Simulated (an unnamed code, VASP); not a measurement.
**FeSi: VASP beside the unnamed code**

```
CELL_PARAMETERS angstrom
4.48944 0.00000 0.00000
0.00000 4.48944 0.00000
0.00000 0.00000 4.48944
ATOMIC_POSITIONS crystal
Fe 0.13394 0.13394 0.13394
Fe 0.36606 0.86606 0.63394
Fe 0.63394 0.36606 0.86606
Fe 0.86606 0.63394 0.36606
Si 0.83983 0.83983 0.83983
Si 0.66017 0.16017 0.33983
Si 0.33983 0.66017 0.16017
Si 0.16017 0.33983 0.66017
```

Alike in both runs: functional r2SCAN; k mesh 8 × 8 × 8; occupations gaussian, width 0.02 eV; no spin polarisation.

The unnamed code relaxed the structure, and its values are those at the end. VASP's run is a single point on that final structure, the one shown.

|  | VASP | unnamed code |
| --- | --- | --- |
| version | VASP 6.6.1 | unnamed code |
| potentials or method | VASP PAW PBE potentials, release 64 (Fe, Si) | scalar-relativistic, plane waves, PAW |
| plane-wave cutoff (eV) | 520 | 500 |
| valence electrons in the cell | 48 | 80 |

The unnamed code gave:

| Property | Result |
| --- | --- |
| gap on the k mesh at the Fermi level (eV) | 0.35 |
| least direct gap on the mesh (eV) | 0.35 |
| pressure (GPa) | -12.3 |
| rms of the force components (eV/Å) | 0.001 |

Q: Estimate VASP's values.

A: gap on the k mesh at the Fermi level (eV): 0.34; least direct gap on the mesh (eV): 0.34; pressure (GPa): -12.0; rms of the force components (eV/Å): 0.012.

VASP's potentials were made for PBE, not for r2SCAN. With one functional, cell and mesh, what is left measures potentials, basis and numerics. VASP's potentials hold 48 valence electrons a cell and the unnamed code's 80, so a difference there can come from the potentials and not from the codes. The unnamed code's warnings: stress scf threshold loose.

Time and hardware:

- unnamed code: 93 s of wall time on 4 threads of an Intel Xeon at 2.5 GHz (Skylake/Cascade Lake), started by `dft run input.yaml --threads 4 --pin off --max-ram 10240MiB --backend cpu --events-out ev --progress --plain --runs-dir out`.

Each run was timed once on a shared host, so it is rough. The unnamed code's time covers its whole relaxation, of 4 steps. The unnamed code was a development build.
